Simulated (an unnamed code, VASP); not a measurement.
Si16Ge: VASP beside the unnamed code

```
Si Ge
1.0
     0.00000    5.43000    5.43000
     5.43000    0.00000    5.43000
     5.43000    5.43000    0.00000
Si Ge
16 1
Direct
  0.00113 0.99729 0.00106
  0.12103 0.12895 0.12096
  0.98936 0.00329 0.50398
  0.12096 0.12909 0.62972
  0.00114 0.50041 0.00107
  0.12531 0.62466 0.12526
  0.00117 0.50046 0.49778
  0.12096 0.62009 0.62973
  0.50405 0.00332 0.98925
  0.62978 0.12910 0.12089
  0.50400 0.00385 0.50396
  0.62577 0.12417 0.62564
  0.49783 0.50047 0.00112
  0.62980 0.62009 0.12089
  0.50404 0.48798 0.50401
  0.62978 0.62018 0.62972
  0.37592 0.87397 0.37579
```

Alike in both runs: functional PBEsol; k mesh 2 × 2 × 2; occupations gaussian, width 0.05 eV; no spin polarisation.

The unnamed code relaxed the structure, and its values are those at the end. VASP's run is a single point on that final structure, the one shown.

```csv
,VASP,unnamed code
version,VASP 6.6.1,unnamed code
potentials or method,"VASP PAW PBE potentials, release 64 (Si, Ge_d)","scalar-relativistic, plane waves, PAW"
plane-wave cutoff (eV),520,420
valence electrons in the cell,78,78
```

```tsv
	VASP	unnamed code	unnamed code less VASP
rms of the force components (eV/Å)	0.008	0.007	-0.0006
```

VASP's potentials were made for PBE, not for PBEsol, and the unnamed code warns of the same on its side. The functional is the same, so the differences come from potentials, cutoffs and numerics.

The k mesh is coarse, so the values compare programs but aren't converged.

Cost of the runs:

|  | VASP | unnamed code |
| --- | --- | --- |
| wall time | not given | 23 s |
| run on | 1 core | 1 thread |
| processor | Intel Xeon 6975P-C (Granite Rapids) | Intel Xeon Platinum 8259CL (Skylake/Cascade Lake) |
| launch command | `mpirun -np 1 vasp_std > vasp.out` | `dft run input.yaml --threads 1 --pin off --max-ram 3072MiB --backend cpu --events-out ev --progress --plain --runs-dir out` |

Each run was timed once on a host shared with other jobs, which can slow it. The unnamed code's time covers its whole relaxation, of 4 steps. The unnamed code was a development build. These times show the scale of the cost.
